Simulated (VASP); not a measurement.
# TiO2 (P4_2/mnm) in VASP: a series of runs

The runs below take TiO2 through single point, with r2SCAN.

Program: VASP 6.6.1. These are calculated values, not measurements. Logs are shortened: lines on timing, memory, paths and dates and some standing lists are left out, and cuts for length are marked.

**1. The cell of the first run**

It takes space group P4_2/mnm (No. 136, tetragonal). The conventional cell has a = 4.613 Å, b = 4.613 Å, c = 2.959 Å, α = 90.00°, β = 90.00°, γ = 90.00°. Within 2.6 Å of Ti (site symmetry mmm) lie 6 O at 1.95 to 1.99 Å. O (site symmetry m2m) has 3 Ti at 1.95 to 1.99 Å and 1 O at 2.55 Å within 2.6 Å.

**2. Single point, r2SCAN**

Contents of POSCAR:

```
TiO2
1.0
    4.6130229853      0.0000000000      0.0000000000
    0.0000000000      4.6130229853      0.0000000000
    0.0000000000      0.0000000000      2.9587729017
Ti O
2 4
Direct
    0.5000000000      0.5000000000      0.0000000000
    0.0000000000      0.0000000000      0.5000000000
    0.6950575169      0.6950575169      0.5000000000
    0.8049424831      0.1950575169      0.0000000000
    0.1950575169      0.8049424831      0.0000000000
    0.3049424831      0.3049424831      0.5000000000
```

Contents of INCAR.step1:

```
SYSTEM = TiO2
ALGO = Normal ; EDIFF = 1E-4
ENCUT = 520 ; GGA = PE
ISMEAR = 0 ; LASPH = .TRUE.
LCHARG = .FALSE. ; LREAL = .FALSE.
LWAVE = .TRUE. ; NBANDS = 33
NELM = 100 ; PREC = Accurate
SIGMA = 0.02
```

Contents of INCAR.step2:

```
SYSTEM = TiO2
ALGO = Normal ; EDIFF = 1E-6
ENCUT = 520 ; ISIF = 2
ISMEAR = 0 ; ISTART = 1
LASPH = .TRUE. ; LCHARG = .FALSE.
LMIXTAU = .TRUE. ; LREAL = .FALSE.
LWAVE = .FALSE. ; METAGGA = R2SCAN
NBANDS = 33 ; NELM = 100
PREC = Accurate ; SIGMA = 0.02
```

Contents of KPOINTS:

```
k-points
0
G
  6 6 10
  0 0 0
```

Potentials or basis: VASP PAW PBE potentials, release 64 (Ti_sv, O).

Command:

```bash
$ cat potpaw_PBE.64/Ti_sv/POTCAR potpaw_PBE.64/O/POTCAR > POTCAR
$ cp INCAR.step1 INCAR
$ mpirun -np 1 vasp_std > vasp.out
$ cp INCAR.step2 INCAR
$ mpirun -np 1 vasp_std > vasp.out
```

OUTCAR:

```text
SYSTEM = TiO2
   EDIFF = 1E-6
   ENCUT = 520
   ISIF = 2
   ISMEAR = 0
   ISTART = 1
   LASPH = .TRUE.
   LREAL = .FALSE.
   METAGGA = R2SCAN
   NELM = 100
   PREC = Accurate

 ion  position               nearest neighbor table
   1  0.500  0.500  0.000-   3 1.95   6 1.95   3 1.95   6 1.95   5 1.99   4 1.99
   2  0.000  0.000  0.500-   4 1.95   5 1.95   4 1.95   5 1.95   3 1.99   6 1.99
   3  0.695  0.695  0.500-   1 1.95   1 1.95   2 1.99
   4  0.805  0.195  0.000-   2 1.95   2 1.95   1 1.99
   5  0.195  0.805  0.000-   2 1.95   2 1.95   1 1.99
   6  0.305  0.305  0.500-   1 1.95   1 1.95   2 1.99

  LATTYP: Found a simple tetragonal cell.
 ALAT       =     4.6130229853
 C/A-ratio  =     0.6413956555

  Lattice vectors:

 A1 = (   4.6130229853,   0.0000000000,   0.0000000000)
 A2 = (   0.0000000000,   4.6130229853,   0.0000000000)
 A3 = (   0.0000000000,   0.0000000000,   2.9587729017)

Analysis of symmetry for initial positions (statically):
=====================================================================
 Subroutine PRICEL returns:
 Original cell was already a primitive cell.

 Routine SETGRP: Setting up the symmetry group for a
 simple tetragonal supercell.

 Subroutine GETGRP returns: Found 16 space group operations
 (whereof  8 operations were pure point group operations)
 out of a pool of 16 trial point group operations.

The static configuration has the point symmetry D_2h.
 The point group associated with its full space group is D_4h.

Analysis of symmetry for dynamics (positions and initial velocities):
=====================================================================
 Subroutine PRICEL returns:
 Original cell was already a primitive cell.

 Routine SETGRP: Setting up the symmetry group for a
 simple tetragonal supercell.

 Subroutine GETGRP returns: Found 16 space group operations
 (whereof  8 operations were pure point group operations)
 out of a pool of 16 trial point group operations.

The dynamic configuration has the point symmetry D_2h.
 The point group associated with its full space group is D_4h.

 Subroutine INISYM returns: Found 16 space group operations
 (whereof  8 operations are pure point group operations),
 and found     1 'primitive' translations

----------------------------------------------------------------------------------------

                                     Primitive cell

  volume of cell :      62.9626

  direct lattice vectors                    reciprocal lattice vectors
     4.613022985  0.000000000  0.000000000     0.216777589  0.000000000  0.000000000
     0.000000000  4.613022985  0.000000000     0.000000000  0.216777589  0.000000000
     0.000000000  0.000000000  2.958772902     0.000000000  0.000000000  0.337977950

  length of vectors
     4.613022985  4.613022985  2.958772902     0.216777589  0.216777589  0.337977950

  position of ions in fractional coordinates (direct lattice)
     0.500000000  0.500000000  0.000000000
     0.000000000  0.000000000  0.500000000
     0.695057517  0.695057517  0.500000000
     0.804942483  0.195057517  0.000000000
     0.195057517  0.804942483  0.000000000
     0.304942483  0.304942483  0.500000000

  ion indices of the primitive-cell ions
   primitive index   ion index
                 1           1
                 2           2
                 3           3
                 4           4
                 5           5
                 6           6

----------------------------------------------------------------------------------------

 KPOINTS: k-points

Automatic generation of k-mesh.
 Grid dimensions read from file:
 generate k-points for:    6    6   10

 Generating k-lattice:

  Cartesian coordinates                     Fractional coordinates (reciprocal lattice)
     0.036129598  0.000000000  0.000000000     0.166666667  0.000000000  0.000000000
     0.000000000  0.036129598  0.000000000     0.000000000  0.166666667  0.000000000
     0.000000000  0.000000000  0.033797795     0.000000000  0.000000000  0.100000000

  Length of vectors
     0.036129598  0.036129598  0.033797795

  Shift w.r.t. Gamma in fractional coordinates (k-lattice)
     0.000000000  0.000000000  0.000000000

 Subroutine IBZKPT returns following result:
 ===========================================

 Found     60 irreducible k-points:

 Following reciprocal coordinates:
            Coordinates               Weight
  0.000000  0.000000  0.000000      1.000000
  0.166667  0.000000  0.000000      4.000000
  0.333333  0.000000  0.000000      4.000000
  0.500000  0.000000  0.000000      2.000000
  0.166667  0.166667  0.000000      4.000000
  0.333333  0.166667  0.000000      8.000000
[... 16 lines left out ...]
  0.333333  0.000000  0.200000      8.000000
  0.500000  0.000000  0.200000      4.000000
 [... further k-points ...]
   k-points           NKPTS =     60   k-points in BZ     NKDIM =     60   number of bands    NBANDS=     33
   number of dos      NEDOS =    301   number of ions     NIONS =      6
   total plane-waves  NPLWV =  31104
   dimension x,y,z NGX =    36 NGY =   36 NGZ =   24
   dimension x,y,z NGXF=    72 NGYF=   72 NGZF=   48
   ions per type =               2   4
   NGX,Y,Z   is equivalent  to a cutoff of  12.97, 12.97, 13.48 a.u.
   NGXF,Y,Z  is equivalent  to a cutoff of  25.95, 25.95, 26.97 a.u.
 SYSTEM =  TiO2
   PREC   = accura    normal or accurate (medium, high low for compatibility)
   ISTART =      1    job   : 0-new  1-cont  2-samecut
   ICHARG =      0    charge: 1-file 2-atom 10-const
   ISPIN  =      1    spin polarized calculation?
   LNONCOLLINEAR =      F non collinear calculations
   LSORBIT =      F    spin-orbit coupling
   LASPH  =      T    aspherical Exc in radial PAW
   ENCUT  =  520.0 eV  38.22 Ry    6.18 a.u.   8.58  8.58  5.50*2*pi/ulx,y,z
   NELM   =    100;   NELMIN=  2; NELMDL=  0     # of ELM steps
   EDIFF  = 0.1E-05   stopping-criterion for ELM
   LREAL  =      F    real-space projection
   EDIFFG = 0.1E-04   stopping-criterion for IOM
   NSW    =      0    number of steps for IOM
   IBRION =     -1    ionic relax: 0-MD 1-quasi-New 2-CG
   NFREE  =      0    steps in history (QN), initial steepest desc. (CG)
   ISIF   =      2    stress and relaxation
   ISYM   =      2    0-nonsym 1-usesym 2-fastsym
   POTIM  = 0.5000    time-step for ionic-motion
   TEBEG  =    0.0;   TEEND  =   0.0 temperature during run
   PSTRESS=    0.0 pullay stress
   NELECT =      48.0000    total number of electrons
   NUPDOWN=      -1.0000    fix difference up-down
   EMIN   =  10.00;   EMAX   =-10.00  energy-range for DOS
   EFERMI =   0.00;   METHOD = LEGACY
   ISMEAR =     0;   SIGMA  =   0.02  broadening in eV -4-tet -1-fermi 0-gaus
   EFERMI_NEDOS =   21; number of points for ismear=-14 and -15
   IALGO  =     38    algorithm
   IMIX   =      4    mixing-type and parameters
     AMIX     =   0.40;   BMIX     =  1.00
     AMIX_MAG =   1.60;   BMIX_MAG =  1.00
  volume/ion in A,a.u.               =      10.49        70.82
  Fermi-wavevector in a.u.,A,eV,Ry     =   1.495527  2.826136 30.430808  2.236601
  Thomas-Fermi vector in A             =   2.607660
   LORBIT       =      0    0 simple, 1 ext, 2 COOP (PROOUT), +10 PAW based schemes
   METAGGA = R2SCAN    functional components
   LHFCALC =     F    Hartree Fock is set to
   AEXX    =    0.0000 exact exchange contribution
   IVDW    =     0    specifies the selected vdW correction
   LEPSILON=     F    determine dielectric tensor
   LRPA    =     F    only Hartree local field effects (RPA)
 non-spin polarized calculation
 Gauss-broadening in eV      SIGMA  =   0.02
  energy-cutoff  :      520.00
  volume of cell :       62.96
 maximum number of plane-waves:      1720
 NGX is ok and might be reduce to    36

 number of electron      48.0000024 magnetization

 Free energy of the ion-electron system (eV)
  ---------------------------------------------------
  ext. energy  EPLUGINS =         0.00000000
  ---------------------------------------------------
  free energy    TOTEN  =       -69.79543527 eV

  energy without entropy =      -69.79543527  energy(sigma->0) =      -69.79543527

 E-fermi :   4.5322     XC(G=0): -12.1051

 val. band max:        4.4414088017   @ k =   0.0000   0.0000   0.0000
 cond. band min:       6.6617531308   @ k =   0.0000   0.0000   0.0000
 fundamental gap:      2.2203443291
 Fermi energy:         4.5322209020

 k-point     1 :       0.0000    0.0000    0.0000
  band No.  band energies     occupation
      1     -54.7204      2.00000
      2     -54.7034      2.00000
      3     -29.9781      2.00000
      4     -29.9781      2.00000
      5     -29.8058      2.00000
      6     -29.8058      2.00000
[... 25 lines left out ...]
     32      11.3766      0.00000
     33      11.3766      0.00000

 k-point     2 :       0.1667    0.0000    0.0000
  band No.  band energies     occupation
      1     -54.7193      2.00000
      2     -54.7046      2.00000
      3     -29.9690      2.00000
      4     -29.9682      2.00000
      5     -29.8167      2.00000
      6     -29.8159      2.00000
[... 25 lines left out ...]
     32      11.2813      0.00000
     33      11.3011      0.00000

 k-point     3 :       0.3333    0.0000    0.0000
  band No.  band energies     occupation
      1     -54.7161      2.00000
      2     -54.7077      2.00000
      3     -29.9451      2.00000
      4     -29.9432      2.00000
      5     -29.8438      2.00000
      6     -29.8418      2.00000
[... 25 lines left out ...]
     32      11.0899      0.00000
     33      11.1280      0.00000

 k-point     4 :       0.5000    0.0000    0.0000
  band No.  band energies     occupation
      1     -54.7119      2.00000
      2     -54.7119      2.00000
      3     -29.9249      2.00000
      4     -29.9249      2.00000
      5     -29.8630      2.00000
      6     -29.8630      2.00000
[... 673 lines left out ...]
     32      10.6611      0.00000
     33      10.8670      0.00000

 k-point    23 :       0.3333    0.0000    0.2000
  band No.  band energies     occupation
      1     -54.7014      2.00000
      2     -54.6946      2.00000
      3     -29.9451      2.00000
      4     -29.9251      2.00000
      5     -29.9011      2.00000
      6     -29.8873      2.00000
[... 25 lines left out ...]
     32      10.2556      0.00000
     33      10.8716      0.00000

 k-point    24 :       0.5000    0.0000    0.2000
  band No.  band energies     occupation
      1     -54.6980      2.00000
      2     -54.6980      2.00000
      3     -29.9370      2.00000
      4     -29.9370      2.00000
      5     -29.8826      2.00000
      6     -29.8826      2.00000
[... 25 lines left out ...]
     32      10.0502      0.00000
     33      11.2615      0.00000

 [... further k-points ...]
[... 5 lines left out ...]
  --------------------------------------------------------------------------------------
  -------------------------------------------------------------------------------------
  Total       -0.3790013     -0.3790013     -0.1243277      0.0000000      0.0000000      0.0000000
  in kB       -9.6442496     -9.6442496     -3.1637016      0.0000000      0.0000000      0.0000000
  external PRESSURE =      -7.4840669 kB  Pullay stress =       0.0000000 kB

 VOLUME and BASIS-vectors are now :
 -----------------------------------------------------------------------------
  energy-cutoff  :      520.00
  volume of cell :       62.96
      direct lattice vectors                 reciprocal lattice vectors
     4.613022985  0.000000000  0.000000000     0.216777589  0.000000000  0.000000000
     0.000000000  4.613022985  0.000000000     0.000000000  0.216777589  0.000000000
     0.000000000  0.000000000  2.958772902     0.000000000  0.000000000  0.337977950

 POSITION                                       TOTAL-FORCE (eV/Angst)
 -----------------------------------------------------------------------------------
      2.30651      2.30651      0.00000         0.000000     -0.000000      0.000000
      0.00000      0.00000      1.47939         0.000000     -0.000000      0.000000
      3.20632      3.20632      1.47939         0.024791      0.024791     -0.000000
      3.71322      0.89980      0.00000        -0.024791      0.024791      0.000000
      0.89980      3.71322      0.00000         0.024791     -0.024791      0.000000
      1.40671      1.40671      1.47939        -0.024791     -0.024791      0.000000
 -----------------------------------------------------------------------------------
    total drift:                               -0.000000      0.000000     -0.000000

  FREE ENERGIE OF THE ION-ELECTRON SYSTEM (eV)
  ---------------------------------------------------
  free  energy   TOTEN  =       -69.7954352725 eV

  energy  without entropy=      -69.7954352725  energy(sigma->0) =      -69.79543527
```

Wall time 5.7 min (1 thread of Intel Xeon Platinum 8488C (Sapphire Rapids), shared host); peak memory 0.25 GiB.

Results:

* Free energy: -69.7954 eV
* Pressure: -0.7 GPa
* Largest force: 0.035 eV/Å
* Band gap on the k mesh: 2.22 eV

Forces on the atoms (eV/Å):
```
Ti   0.000  0.000  0.000
Ti   0.000  0.000  0.000
O    0.025  0.025  0.000
O   -0.025  0.025  0.000
O    0.025 -0.025  0.000
O   -0.025 -0.025  0.000
```

Levels at points of the mesh, in eV from the valence-band top:
| k point | band 20 | band 21 | band 22 | band 23 | band 24 | band 25 | band 26 | band 27 | band 28 | band 29 |
| --- | --- | --- | --- | --- | --- | --- | --- | --- | --- | --- |
| (0.00, 0.00, 0.00) | -2.05 | -0.75 | -0.48 | -0.48 | 0.00 | 2.22 | 2.54 | 2.78 | 2.87 | 2.87 |
| (0.50, 0.00, 0.00) | -3.11 | -1.67 | -1.67 | -0.76 | -0.76 | 2.90 | 2.90 | 3.38 | 3.38 | 3.92 |
| (0.50, 0.50, 0.00) | -2.18 | -1.36 | -1.36 | -1.11 | -1.11 | 2.26 | 2.26 | 2.89 | 2.89 | 4.18 |
| (0.00, 0.00, 0.50) | -2.87 | -2.35 | -2.35 | -1.47 | -1.47 | 3.30 | 3.30 | 3.57 | 3.57 | 4.01 |
| (0.50, 0.00, 0.50) | -2.46 | -2.06 | -2.06 | -1.07 | -1.07 | 2.28 | 2.28 | 3.59 | 3.59 | 4.25 |
| (0.50, 0.50, 0.50) | -2.84 | -1.29 | -1.29 | -0.71 | -0.71 | 2.94 | 2.94 | 3.58 | 3.58 | 3.62 |

Caveat: the PAW data sets were made with another functional, which shifts forces and pressure a little.

**3. Single point, r2SCAN, collinear spin**

This run uses another cell than the first one, of 10.44 Å³/atom.

Contents of POSCAR:

```
TiO2
1.0
    4.5998373239      0.0000000000      0.0000000000
    0.0000000000      4.5998373239      0.0000000000
    0.0000000000      0.0000000000      2.9592135600
Ti O
2 4
Direct
    0.5000000000      0.5000000000      0.0000000000
    0.0000000000      0.0000000000      0.5000000000
    0.6956786800      0.6956786800      0.5000000000
    0.8043213200      0.1956786800      0.0000000000
    0.1956786800      0.8043213200      0.0000000000
    0.3043213200      0.3043213200      0.5000000000
```

Contents of INCAR.step1:

```
  ALGO = Normal
  EDIFF = 1E-4
  ENCUT = 520
  GGA = PE
  ISMEAR = 0
  ISPIN = 2
  LASPH = True
  LCHARG = False
  LMAXMIX = 4
  LREAL = False
  LWAVE = True
  MAGMOM = 1 1 0 0 0 0
  NBANDS = 37
  NELM = 150
  PREC = Accurate
  SIGMA = 0.1
```

Contents of INCAR.step2:

```
  ALGO = Normal
  EDIFF = 1E-6
  ENCUT = 520
  ISIF = 2
  ISMEAR = 0
  ISPIN = 2
  ISTART = 1
  LASPH = True
  LCHARG = True
  LELF = True
  LMAXMIX = 4
  LMIXTAU = True
  LORBIT = 11
  LREAL = False
  LVHAR = True
  LWAVE = False
  MAGMOM = 1 1 0 0 0 0
  METAGGA = R2SCAN
  NBANDS = 37
  NELM = 150
  PREC = Accurate
  SIGMA = 0.1
```

Contents of KPOINTS:

```
k-points
0
Gamma
  4 4 6
```

Potentials or basis: VASP PAW PBE potentials, release 64 (Ti_sv, O).

Command:

```bash
$ cat potpaw_PBE.64/Ti_sv/POTCAR potpaw_PBE.64/O/POTCAR > POTCAR
$ cp INCAR.step1 INCAR
$ mpirun -np 1 vasp_std > vasp.out
$ cp INCAR.step2 INCAR
$ mpirun -np 1 vasp_std > vasp.out
```

Wall time 5.3 min (1 thread of Intel Xeon Platinum 8488C (Sapphire Rapids), shared host); peak memory 0.24 GiB.

The run converged. Its results:

```yaml
Free_energy: -69.7951 eV
Pressure: 0.3 GPa
Largest_force: 0.024 eV/Å
Band_gap_on_the_k_mesh: 2.21 eV
Net_moment: 0.00 μB per cell
Valence_electrons_inside_the_program's_atomic_spheres: Ti 10.16; O 5.11
```

Forces in eV/Å, atoms in the order of the input:
```
Ti   0.000  0.000  0.000
Ti   0.000  0.000  0.000
O   -0.017 -0.017  0.000
O    0.017 -0.017  0.000
O   -0.017  0.017  0.000
O    0.017  0.017  0.000
```

Stress tensor (GPa, compression positive):
```
0.24 0.00 0.00
0.00 0.24 0.00
0.00 0.00 0.38
```

Levels at points of the mesh, in eV from the valence-band top:
Spin up:
```tsv
k point	band 22	band 23	band 24	band 25	band 26	band 27
(0.00, 0.00, 0.00)	-0.50	-0.50	0.00	2.21	2.52	2.76
(0.50, 0.00, 0.00)	-1.71	-0.77	-0.77	2.89	2.89	3.38
(0.50, 0.50, 0.00)	-1.39	-1.14	-1.14	2.24	2.24	2.88
(0.00, 0.00, 0.50)	-2.40	-1.48	-1.48	3.32	3.32	3.56
(0.50, 0.00, 0.50)	-2.07	-1.09	-1.09	2.27	2.27	3.58
(0.50, 0.50, 0.50)	-1.32	-0.72	-0.72	2.95	2.95	3.57
```
Spin down:
| k point | band 20 | band 21 | band 22 | band 23 | band 24 | band 25 | band 26 | band 27 | band 28 | band 29 |
| --- | --- | --- | --- | --- | --- | --- | --- | --- | --- | --- |
| (0.00, 0.00, 0.00) | -2.09 | -0.77 | -0.50 | -0.50 | 0.00 | 2.21 | 2.52 | 2.76 | 2.85 | 2.85 |
| (0.50, 0.00, 0.00) | -3.16 | -1.71 | -1.71 | -0.77 | -0.77 | 2.89 | 2.89 | 3.38 | 3.38 | 3.92 |
| (0.50, 0.50, 0.00) | -2.21 | -1.39 | -1.39 | -1.14 | -1.14 | 2.24 | 2.24 | 2.88 | 2.88 | 4.18 |
| (0.00, 0.00, 0.50) | -2.89 | -2.40 | -2.40 | -1.48 | -1.48 | 3.32 | 3.32 | 3.56 | 3.56 | 4.01 |
| (0.50, 0.00, 0.50) | -2.48 | -2.07 | -2.07 | -1.09 | -1.09 | 2.27 | 2.27 | 3.58 | 3.58 | 4.25 |
| (0.50, 0.50, 0.50) | -2.86 | -1.32 | -1.32 | -0.72 | -0.72 | 2.95 | 2.95 | 3.57 | 3.57 | 3.61 |

Caveat: the PAW data sets were made with another functional, which shifts forces and pressure a little.
